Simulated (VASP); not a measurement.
BeSnC, 6 atoms in the cell. Symmetry: P4/nmm, No. 129, tetragonal system. Conventional cell: a = 3.499 Å, b = 3.499 Å, c = 6.036 Å, α = 90.00°, β = 90.00°, γ = 90.00°. Be (site symmetry 4mm) has 4 C at 2.24 Å and 5 Sn at 2.52 to 2.58 Å within 3.0 Å. Within 3.3 Å of Sn (site symmetry 4mm) lie 5 Be at 2.52 to 2.58 Å and 4 C at 2.75 Å and 4 Sn at 3.05 Å. C (site symmetry -4m2) has 4 Be at 2.24 Å and 4 C at 2.47 Å and 4 Sn at 2.75 Å within 3.0 Å. 

| Property | Result |
| --- | --- |
| Program | VASP 6.6.1 |
| Task | relaxation of cell and atoms |
| Functional | PBE |
| Potentials or basis | VASP PAW PBE potentials, release 64 (Be, Sn_d, C) |
| Cutoff | 600 eV |
| k mesh | 6 × 6 × 4 |
| Occupations | gaussian, width 0.1 eV |
| Spin | no spin polarisation |
| Dipole correction | no |
| Further INCAR settings | ALGO = Normal; EDIFF = 1e-06; IBRION = 2; EDIFFG = -0.04; NSW = 90; ISIF = 3 |

Potentials or basis: VASP PAW PBE potentials, release 64 (Be, Sn_d, C).

Launch:

```console
$ cat potpaw_PBE.64/Be/POTCAR potpaw_PBE.64/Sn_d/POTCAR potpaw_PBE.64/C/POTCAR > POTCAR
$ mpirun -np 1 vasp_std > vasp.out
```

Hardware: 1 thread of Oxide Virtual Turin-like Processor, on a shared host.

Task: Estimate the wall time of this run.

Result: Run time: 10 min on 1 thread of Oxide Virtual Turin-like Processor (shared host), peak memory 0.2 GiB. Counts: scf iterations 159, k points 30, ion steps 18.
